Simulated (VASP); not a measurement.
# PtSe (P-6m2) in VASP: relaxation of cell and atoms with PBE0

Aim: the relaxation of cell and atoms of PtSe with PBE0.

Program: VASP 6.6.1. These are calculated values, not measurements. Logs are shortened: lines on timing, memory, paths and dates and some standing lists are left out, and cuts for length are marked.

## 1. The cell of the first run

It takes space group P-6m2 (No. 187, hexagonal). The conventional cell has a = 3.702 Å, b = 3.702 Å, c = 3.613 Å, α = 90.00°, β = 90.00°, γ = 120.00°. Pt (site symmetry -6m2) has 6 Se at 2.80 Å and 8 Pt at 3.61 to 3.70 Å within 3.8 Å. Within 3.8 Å of Se (site symmetry -6m2) lie 6 Pt at 2.80 Å and 8 Se at 3.61 to 3.70 Å.

## 2. Relaxation of cell and atoms, PBE0

Input file POSCAR:

```
PtSe
1.0
    3.7018703300      0.0000000000      0.0000000000
   -1.8509351600      3.2059137500      0.0000000000
    0.0000000000      0.0000000000      3.6128420300
Pt Se
1 1
Direct
    0.0000000000      0.0000000000      0.0000000000
    0.6666666667      0.3333333333      0.5000000000
```

Input file INCAR.step1:

```
PREC = Accurate
ENCUT = 500
EDIFF = 1E-5
ISMEAR = -1
SIGMA = 0.05
LREAL = F
LASPH = T
NELM = 120
ALGO = Normal
LWAVE = T
LCHARG = F
GGA = PE
NBANDS = 15
GGA_COMPAT = F
IBRION = 2
ISIF = 3
EDIFFG = -0.005
NELMIN = 4
NSW = 100
KPAR = 8
```

Input file INCAR.step2:

```
PREC = Accurate
ENCUT = 500
EDIFF = 1E-7
ISMEAR = -1
SIGMA = 0.05
LREAL = F
LASPH = T
NELM = 120
ALGO = Normal
ISIF = 3
LWAVE = F
LCHARG = F
GGA = PE
LHFCALC = T
AEXX = 0.25
PRECFOCK = Normal
IBRION = 2
NSW = 60
EDIFFG = -0.01
ISTART = 1
GGA_COMPAT = F
NELMIN = 4
KPAR = 8
```

Input file KPOINTS:

```
regular mesh
0
Gamma
  4 4 4
```

Potentials or basis: VASP PAW PBE potentials, release 64 (Pt, Se).

Run with:

```sh
$ cat potpaw_PBE.64/Pt/POTCAR potpaw_PBE.64/Se/POTCAR > POTCAR
$ cp INCAR.step1 INCAR
$ mpirun -np 8 vasp_std > vasp.out
$ cp INCAR.step2 INCAR
$ mpirun -np 8 vasp_std > vasp.out
```

OUTCAR:

```text
PREC = Accurate
   ENCUT = 500
   EDIFF = 1E-7
   ISMEAR = -1
   LREAL = F
   LASPH = T
   NELM = 120
   ISIF = 3
   GGA = PE
   LHFCALC = T
   AEXX = 0.25
   PRECFOCK = Normal
   IBRION = 2
   NSW = 60
   EDIFFG = -0.01
   ISTART = 1
   NELMIN = 4

 ion  position               nearest neighbor table
   1  0.000  0.000  0.000-   2 2.80   2 2.80   2 2.80   2 2.80   2 2.80   2 2.80
   2  0.667  0.333  0.500-   1 2.80   1 2.80   1 2.80   1 2.80   1 2.80   1 2.80

  LATTYP: Found a hexagonal cell.
 ALAT       =     3.7018703300
 C/A-ratio  =     0.9759504542

  Lattice vectors:

 A1 = (   3.7018703300,   0.0000000000,   0.0000000000)
 A2 = (  -1.8509351600,   3.2059137500,   0.0000000000)
 A3 = (   0.0000000000,   0.0000000000,   3.6128420300)

Analysis of symmetry for initial positions (statically):
=====================================================================
 Subroutine PRICEL returns:
 Original cell was already a primitive cell.

 Routine SETGRP: Setting up the symmetry group for a
 hexagonal supercell.

 Subroutine GETGRP returns: Found 12 space group operations
 (whereof 12 operations were pure point group operations)
 out of a pool of 24 trial point group operations.

The static configuration has the point symmetry D_3h.

Analysis of symmetry for dynamics (positions and initial velocities):
=====================================================================
 Subroutine PRICEL returns:
 Original cell was already a primitive cell.

 Routine SETGRP: Setting up the symmetry group for a
 hexagonal supercell.

 Subroutine GETGRP returns: Found 12 space group operations
 (whereof 12 operations were pure point group operations)
 out of a pool of 24 trial point group operations.

The dynamic configuration has the point symmetry D_3h.

 Subroutine INISYM returns: Found 12 space group operations
 (whereof 12 operations are pure point group operations),
 and found     1 'primitive' translations

----------------------------------------------------------------------------------------

                                     Primitive cell

  volume of cell :      42.8768

  direct lattice vectors                    reciprocal lattice vectors
     3.701870330  0.000000000  0.000000000     0.270133719  0.155961775  0.000000000
    -1.850935160  3.205913750  0.000000000     0.000000000  0.311923551  0.000000000
     0.000000000  0.000000000  3.612842030     0.000000000  0.000000000  0.276790403

  length of vectors
     3.701870330  3.701870330  3.612842030     0.311923551  0.311923551  0.276790403

  position of ions in fractional coordinates (direct lattice)
     0.000000000  0.000000000  0.000000000
     0.666666667  0.333333333  0.500000000

  ion indices of the primitive-cell ions
   primitive index   ion index
                 1           1
                 2           2

----------------------------------------------------------------------------------------

 KPOINTS: regular mesh

Automatic generation of k-mesh.
 Grid dimensions read from file:
 generate k-points for:    4    4    4

 Generating k-lattice:

  Cartesian coordinates                     Fractional coordinates (reciprocal lattice)
     0.067533430  0.038990444  0.000000000     0.250000000  0.000000000  0.000000000
     0.000000000  0.077980888  0.000000000     0.000000000  0.250000000  0.000000000
     0.000000000  0.000000000  0.069197601     0.000000000  0.000000000  0.250000000

  Length of vectors
     0.077980888  0.077980888  0.069197601

  Shift w.r.t. Gamma in fractional coordinates (k-lattice)
     0.000000000  0.000000000  0.000000000

 Subroutine IBZKPT returns following result:
 ===========================================

 Found     12 irreducible k-points:

 Following reciprocal coordinates:
            Coordinates               Weight
  0.000000  0.000000  0.000000      1.000000
  0.250000 -0.000000  0.000000      6.000000
  0.500000 -0.000000  0.000000      3.000000
  0.250000  0.250000  0.000000      6.000000
  0.000000  0.000000  0.250000      2.000000
  0.250000 -0.000000  0.250000     12.000000
  0.500000 -0.000000  0.250000      6.000000
  0.250000  0.250000  0.250000     12.000000
  0.000000  0.000000  0.500000      1.000000
  0.250000 -0.000000  0.500000      6.000000
  0.500000 -0.000000  0.500000      3.000000
  0.250000  0.250000  0.500000      6.000000
   k-points           NKPTS =     12   k-points in BZ     NKDIM =     64   number of bands    NBANDS=     12
   number of dos      NEDOS =    301   number of ions     NIONS =      2
   total plane-waves  NPLWV =  21952
   dimension x,y,z NGX =    28 NGY =   28 NGZ =   28
   dimension x,y,z NGXF=    56 NGYF=   56 NGZF=   56
   ions per type =               1   1
   NGX,Y,Z   is equivalent  to a cutoff of  12.57, 12.57, 12.88 a.u.
   NGXF,Y,Z  is equivalent  to a cutoff of  25.15, 25.15, 25.77 a.u.
 SYSTEM =  unknown system
   PREC   = accura    normal or accurate (medium, high low for compatibility)
   ISTART =      1    job   : 0-new  1-cont  2-samecut
   ICHARG =      0    charge: 1-file 2-atom 10-const
   ISPIN  =      1    spin polarized calculation?
   LNONCOLLINEAR =      F non collinear calculations
   LSORBIT =      F    spin-orbit coupling
   LASPH  =      T    aspherical Exc in radial PAW
   ENCUT  =  500.0 eV  36.75 Ry    6.06 a.u.   6.75  6.75  6.59*2*pi/ulx,y,z
   NELM   =    120;   NELMIN=  4; NELMDL=  0     # of ELM steps
   EDIFF  = 0.1E-06   stopping-criterion for ELM
   LREAL  =      F    real-space projection
   EDIFFG = -.1E-01   stopping-criterion for IOM
   NSW    =     60    number of steps for IOM
   IBRION =      2    ionic relax: 0-MD 1-quasi-New 2-CG
   NFREE  =      1    steps in history (QN), initial steepest desc. (CG)
   ISIF   =      3    stress and relaxation
   ISYM   =      3    0-nonsym 1-usesym 2-fastsym
   POTIM  = 0.5000    time-step for ionic-motion
   TEBEG  =    0.0;   TEEND  =   0.0 temperature during run
   PSTRESS=    0.0 pullay stress
   NELECT =      16.0000    total number of electrons
   NUPDOWN=      -1.0000    fix difference up-down
   EMIN   =  10.00;   EMAX   =-10.00  energy-range for DOS
   EFERMI =   0.00;   METHOD = LEGACY
   ISMEAR =    -1;   SIGMA  =   0.05  broadening in eV -4-tet -1-fermi 0-gaus
   EFERMI_NEDOS =   21; number of points for ismear=-14 and -15
   IALGO  =     38    algorithm
   IMIX   =      1    mixing-type and parameters
     AMIX     =   0.40;   BMIX     =  1.00
     AMIX_MAG =   1.60;   BMIX_MAG =  1.00
  volume/ion in A,a.u.               =      21.44       144.67
  Fermi-wavevector in a.u.,A,eV,Ry     =   1.178621  2.227271 18.900497  1.389147
  Thomas-Fermi vector in A             =   2.314947
   LORBIT       =      0    0 simple, 1 ext, 2 COOP (PROOUT), +10 PAW based schemes
   GGA     = PE    functional components
   LHFCALC =     T    Hartree Fock is set to
   PRECFOCK=normal    Normal, Fast or Accurate (Low or Medium for compatibility)
   ENCUT4O =  -1.0   cutoff for four orbital integrals eV
   NKREDX  =     1    reduce k-point grid by
   NKREDY  =     1    reduce k-point grid by
   NKREDZ  =     1    reduce k-point grid by
   AEXX    =    0.2500 exact exchange contribution
   HFSCREEN=    0.0000 screening length (either q_TF or 0.3 A-1)
   HFSCREENC=   0.0000 screening length for correlation (either q_TF or 0.3 A-1)
   ENCUTFOCK=  -1.0 apply spherical cutoff to Coloumb kernel
   IVDW    =     0    specifies the selected vdW correction
   LEPSILON=     F    determine dielectric tensor
   LRPA    =     F    only Hartree local field effects (RPA)
 conjugate gradient relaxation of ions
 non-spin polarized calculation
  energy-cutoff  :      500.00
  volume of cell :       42.88
 maximum number of plane-waves:      1117
 NGX is ok and might be reduce to    28

--------------------------------------- Ionic step        1  -------------------------------------------

 number of electron      16.0000001 magnetization

 Free energy of the ion-electron system (eV)
  ---------------------------------------------------
  ext. energy  EPLUGINS =         0.00000000
  ---------------------------------------------------
  free energy    TOTEN  =       -11.64968655 eV

  energy without entropy =      -11.64361793  energy(sigma->0) =      -11.64665224

------------------------ aborting loop because EDIFF is reached ----------------------------------------

  FORCE on cell =-STRESS in cart. coord.  units (eV):
  Direction    XX          YY          ZZ          XY          YZ          ZX
  --------------------------------------------------------------------------------------
  -------------------------------------------------------------------------------------
  Total       -3.5154871     -3.5154871     -5.6494564     -0.0000000      0.0000000      0.0000000
  in kB     -131.3633091   -131.3633094   -211.1034029     -0.0000002      0.0000000      0.0000000
  external PRESSURE =    -157.9433405 kB  Pullay stress =       0.0000000 kB
[... 23 lines left out ...]
--------------------------------------- Ionic step        2  -------------------------------------------

 number of electron      15.9999999 magnetization

 E-fermi :  10.3559     XC(G=0):  -9.7563

 val. band max:       10.3212883510   @ k =   0.5000  -0.0000   0.2500
 cond. band min:      11.1803231376   @ k =   0.2500   0.2500   0.2500
 fundamental gap:      0.8590347865
 Fermi energy:        10.3559456673

 k-point     1 :       0.0000    0.0000    0.0000
  band No.  band energies     occupation
      1      -9.2668      2.00000
      2       2.9912      2.00000
      3       3.0262      2.00000
      4       3.0262      2.00000
      5       6.2622      2.00000
      6       6.2622      2.00000
      7       7.5003      2.00000
      8      11.7317      0.00000
      9      11.7317      0.00000
     10      12.7567      0.00000
     11      19.0332      0.00000
     12      19.0332      0.00000
[... 228 lines left out ...]
  FREE ENERGIE OF THE ION-ELECTRON SYSTEM (eV)
  ---------------------------------------------------
  free  energy   TOTEN  =       -12.0477773651 eV

  energy  without entropy=      -12.0418046585  energy(sigma->0) =      -12.04479101

[... ionic steps 4 to 9 ...]

--------------------------------------- Ionic step       10  -------------------------------------------

 number of electron      16.0000000 magnetization

------------------------ aborting loop because EDIFF is reached ----------------------------------------
[... 67 lines left out ...]
--------------------------------------- Ionic step       12  -------------------------------------------

 number of electron      15.9999999 magnetization

 Free energy of the ion-electron system (eV)
  ---------------------------------------------------
  ext. energy  EPLUGINS =         0.00000000
  ---------------------------------------------------
  free energy    TOTEN  =       -12.09717452 eV

  energy without entropy =      -12.09120475  energy(sigma->0) =      -12.09418963

 E-fermi :   7.4466     XC(G=0):  -9.0021

 val. band max:        7.4119381488   @ k =   0.5000  -0.0000   0.2500
 cond. band min:       8.0230806501   @ k =   0.2500   0.2500   0.2500
 fundamental gap:      0.6111425014
 Fermi energy:         7.4465910868

 k-point     1 :       0.0000    0.0000    0.0000
  band No.  band energies     occupation
      1     -10.4286      2.00000
      2       1.0277      2.00000
      3       1.0277      2.00000
      4       1.4753      2.00000
      5       4.3041      2.00000
      6       4.3041      2.00000
      7       6.3719      2.00000
      8       8.4421      0.00000
      9       8.4421      0.00000
     10       8.7678      0.00000
     11      15.3702      0.00000
     12      15.3702      0.00000
[... 192 lines left out ...]
  FREE ENERGIE OF THE ION-ELECTRON SYSTEM (eV)
  ---------------------------------------------------
  free  energy   TOTEN  =       -12.0971745180 eV

  energy  without entropy=      -12.0912047506  energy(sigma->0) =      -12.09418963

 reached required accuracy - stopping structural energy minimisation
```

Run time: 25 min. Hardware: 8 MPI ranks of Intel Xeon Platinum 8375C at 2.90GHz (Ice Lake), shared host; peak memory 0.19 GiB.

What came out:

| Item | Value |
| --- | --- |
| Free energy | -12.0972 eV |
| Relaxed volume | 18.56 Å³/atom |
| Relaxed cell | a = 3.723 Å, b = 3.723 Å, c = 3.093 Å, α = 90.00°, β = 90.00°, γ = 120.00° |
| Space group after relaxing (to 0.1 Å) | P-6m2 (No. 187) |
| Energy gained by relaxing | 223.7 meV/atom |
| Ionic steps | 12 |
| Pressure after relaxing | 0.0 GPa |
| Band gap on the k mesh | zero (bands 8 and 9 overlap by 1.47 eV) |

Step by step:
| step | energy change (eV) | largest force (eV/Å) | pressure (GPa) | volume (Å³) |
| --- | --- | --- | --- | --- |
| 1 | 0.0000 | 0.0000 | -15.79 | 42.88 |
| 2 | 0.1438 | 0.0000 | 37.49 | 31.02 |
| 3 | -0.3981 | 0.0000 | -0.32 | 36.63 |
| 4 | -0.3986 | 0.0000 | 0.30 | 36.48 |
| 5 | -0.3986 | 0.0000 | 0.81 | 36.36 |
| 6 | -0.4137 | 0.0000 | 0.70 | 36.49 |
| 7 | -0.4429 | 0.0000 | 0.60 | 36.81 |
| 8 | -0.4147 | 0.0000 | 2.56 | 37.07 |
| 9 | -0.4470 | 0.0000 | 0.72 | 36.92 |
| 10 | -0.4470 | 0.0000 | 0.76 | 36.93 |
| 11 | -0.4428 | 0.0000 | -2.34 | 37.76 |
| 12 | -0.4475 | 0.0000 | 0.00 | 37.12 |

Final structure:
```
Pt Se
1.0
     3.72262    0.00000    0.00000
    -1.86131    3.22389    0.00000
     0.00000    0.00000    3.09319
Pt Se
1 1
Direct
  0.00000 0.00000 0.00000
  0.66667 0.33333 0.50000
```

Caveat: the k points lie up to 0.51 Å⁻¹ apart in the final cell, too coarse for converged energies and pressures of a metal; the PAW data sets were made with another functional, which shifts forces and pressure a little; spin-orbit coupling is left out, which moves the levels of the heavy elements.

The gap in the log of VASP goes by the Fermi energy; the results here count the filled bands.